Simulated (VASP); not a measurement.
Crystal: FrF.

```
Fr F
1.0
     3.69937    0.00000    0.00000
     0.00000    3.69937    0.00000
     0.00000    0.00000    3.69937
Fr F
1 1
Direct
  0.00000 0.00000 0.00000
  0.50000 0.50000 0.50000
```

Base run:

* Program: VASP 6.6.1
* Functional: PBEsol
* Potentials or basis: VASP PAW PBE potentials, release 64 (Fr_sv, F)
* Cutoff: 600 eV
* k mesh: 6 × 6 × 6, shifted
* Occupations: gaussian, width 0.05 eV
* Spin: no spin polarisation

Its results: band gap on the k mesh 5.92 eV; pressure -0.2 GPa.

Task: The run is repeated on the same cell with these changes: k mesh from 6 × 6 × 6, shifted to 6 × 6 × 6, through Γ; occupations from gaussian, width 0.05 eV to tetrahedron. What comes out?

Result: Band gap on the k mesh 5.17 eV; pressure -0.2 GPa.

Caveats: the PAW data sets were made with another functional, which shifts forces and pressure a little; spin-orbit coupling is left out, which moves the levels of the heavy elements; a shifted mesh leaves out Γ, where band edges can lie (at least some runs).

A k mesh can miss the band edges.

Timing: of two timed runs behind this (PBEsol single point; inputs of 2 atoms), the shorter needed 12 s of wall time and the longer 19 s, on one MPI rank of Intel Xeon Platinum 8488C (Sapphire Rapids). Launch command: `mpirun -np 1 vasp_std > vasp.out`. The hosts were shared with other jobs, which can slow a run.
